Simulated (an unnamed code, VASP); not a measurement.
**Co: VASP beside the unnamed code**

```
CELL_PARAMETERS angstrom
-1.42728 1.42728 1.42728
1.42728 -1.42728 1.42728
1.42728 1.42728 -1.42728
ATOMIC_POSITIONS crystal
Co 0.00000 0.00000 0.00000
```

Alike in both runs: task single point; functional revPBE; k mesh 18 × 18 × 18; occupations fermi-dirac, width 0.1 eV; no spin polarisation.

```csv
,VASP,unnamed code
version,VASP 6.6.1,unnamed code
potentials or method,"VASP PAW PBE potentials, release 64 (Co)","plane waves (420 eV) with PAW, scalar-relativistic"
plane-wave cutoff (eV),600,420
valence electrons in the cell,9,17
```

```tsv
	VASP	unnamed code	unnamed code less VASP
pressure (GPa)	-14.4	-14.2	+0.25
```

VASP's potentials were made for PBE, not for revPBE. VASP's potentials hold 9 valence electrons a cell and the unnamed code's 17, so a difference there can come from the potentials and not from the codes.

Time and hardware:

|  | VASP | unnamed code |
| --- | --- | --- |
| wall time | not given | 1.1 s |
| run on | 1 core | 2 threads |
| processor | Intel Xeon 8259CL | Arm Neoverse V2 |
| launch command | `mpirun -np 1 vasp_std > vasp.out` | not recorded |

Each run was timed once on a host shared with other jobs, which can slow it. A run may also have computed things that aren't shown. The unnamed code was a development build.
